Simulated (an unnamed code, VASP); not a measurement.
# Two plane-wave programs on CaB2

Contents of INCAR:

```
  PREC = Accurate
  ENCUT = 600
  EDIFF = 1E-6
  ISMEAR = 0
  SIGMA = 0.1
  LREAL = False
  LASPH = True
  NELM = 60
  ALGO = Normal
  ISIF = 3
  LWAVE = False
  LCHARG = False
  GGA = PE
  IBRION = 2
  NSW = 90
  EDIFFG = -0.04
```

The input KPOINTS:

```
Automatic mesh
0
Gamma
  4 4 4
```

File POSCAR:

```
CaB2
1.0
    4.2730948393      0.0000000000      0.0000000000
    0.0000000000      4.2730948393      0.0000000000
    0.0000000000      0.0000000000      4.2730948393
Ca B
2 4
Direct
    0.0000000000      0.0000000000      0.0000000000
    0.5000000000      0.5000000000      0.5000000000
    0.2500000000      0.2500000000      0.2500000000
    0.2500000000      0.7500000000      0.7500000000
    0.7500000000      0.7500000000      0.2500000000
    0.7500000000      0.2500000000      0.7500000000
```

Input for the unnamed code:

```yaml
crystal:
  lattice:
    - [4.2730948393, 0.0, 0.0]
    - [0.0, 4.2730948393, 0.0]
    - [0.0, 0.0, 4.2730948393]
  atoms:
    - { symbol: Ca, position: [0.0, 0.0, 0.0] }
    - { symbol: Ca, position: [0.5, 0.5, 0.5] }
    - { symbol: B, position: [0.25, 0.25, 0.25] }
    - { symbol: B, position: [0.25, 0.75, 0.75] }
    - { symbol: B, position: [0.75, 0.75, 0.25] }
    - { symbol: B, position: [0.75, 0.25, 0.75] }
basis:
  ecutwfc: 420
kpoints:
  mp_grid: { grid: [4, 4, 4] }
hamiltonian:
  xc: pbe
scf:
  occupations: { method: gaussian, width: 0.1 }
  lower_state_search: "off"
output:
  forces: true
  stress: true
  eigenvalues: true
relax:
  adjacent_minimum: "off"
  f_tol: 0.04
  max_steps: 70
  cell: { stress_tol: 0.4 }
```

Alike in both runs: task relaxation of cell and atoms; functional PBE; k mesh 4 × 4 × 4; occupations gaussian, width 0.1 eV; no spin polarisation.

|  | VASP | unnamed code |
| --- | --- | --- |
| version | VASP 6.6.1 | unnamed code |
| potentials or method | VASP PAW PBE potentials, release 64 (Ca_sv, B), cutoff 600 eV | scalar-relativistic, plane waves, PAW |
| valence electrons in the cell | 32 | 32 |

The unnamed code gave:

| Property | Result |
| --- | --- |
| gap on the k mesh at the Fermi level, each at its own relaxed structure (eV) | none |
| relaxed volume (Å³/atom) | 34.55 |
| relaxed cell length with the largest relative difference (Å) | 5.918 |

Estimate VASP's values.

gap on the k mesh at the Fermi level, each at its own relaxed structure (eV): none; relaxed volume (Å³/atom): 33.66; relaxed cell length with the largest relative difference (Å): 5.867.

A gap of «none» marks a metal or a gap that the smearing closes.

The k mesh is coarse, so the values compare programs but aren't converged. Noted on VASP's run: the volume moved by over 15 %.

Time and hardware:

- unnamed code: 22 s of wall time on 1 thread of an Arm Neoverse V1, started by `dft run input.yaml --threads 1 --pin off --max-ram 2560MiB --backend cpu --events-out ev --progress --plain --runs-dir out`.

Each time is that of a single run on a shared host, so it is rough. The unnamed code's time covers its whole relaxation, of 11 steps. The unnamed code was a development build.
